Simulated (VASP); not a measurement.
A run of VASP 6.6.1 is set up as follows.

Contents of INCAR:

```
  PREC = Accurate
  ENCUT = 400
  EDIFF = 1E-6
  ISMEAR = -1
  SIGMA = 0.05
  LREAL = F
  LASPH = T
  NELM = 120
  ALGO = Normal
  ISIF = 2
  LWAVE = F
  LCHARG = F
  GGA = PS
  NELECT = 79.0
  NBANDS = 51
  GGA_COMPAT = F
```

The input KPOINTS:

```
regular mesh
0
Gamma
  4 3 1
```

The input POSCAR:

```
GaSi2P
1.0
    2.7192440000     -2.7192440000      0.0000000000
    0.0000000000      0.0000000000      5.4384880000
   -8.1502530000     -8.1502530000      0.0000000000
Ga Si P
3 6 3
Direct
    0.0006850000      0.9830710000      0.6671210000
    0.5045450000      0.5004890000      0.5033670000
    0.5159610000      0.4914230000      0.8315550000
    0.9922820000      0.9975380000      0.9946880000
    0.0014430000      0.9964720000      0.3348160000
    0.0167720000      0.2603010000      0.1671870000
    0.4976830000      0.7588910000      0.3273020000
    0.5200380000      0.5037240000      0.1697480000
    0.5134720000      0.7530380000      0.0018760000
    0.9894410000      0.2431150000      0.4999840000
    0.9923320000      0.2470140000      0.8318870000
    0.4868930000      0.7617030000      0.6706490000
```

Potentials or basis: VASP PAW PBE potentials, release 64 (Ga_d, Si, P).

Run with:

```console
$ cat potpaw_PBE.64/Ga_d/POTCAR potpaw_PBE.64/Si/POTCAR potpaw_PBE.64/P/POTCAR > POTCAR
$ mpirun -np 1 vasp_std > vasp.out
```

(1) What does it give for the largest force?

## Answers

(1) 1.747 eV/Å.

Caveat: the k points lie up to 0.55 Å⁻¹ apart, too coarse for converged energies and pressures of a metal; the cell carries a net charge on a neutralising background, which shifts energy and pressure; the PAW data sets were made with another functional, which shifts forces and pressure a little; an odd number of electrons without spin polarisation forces a metal; a magnetic or distorted state may lie lower.

The PBEsol single point behind this (12 atoms in its input) took 89 s on one MPI rank of Intel Xeon (Emerald Rapids). The host was shared, so the time is rough.
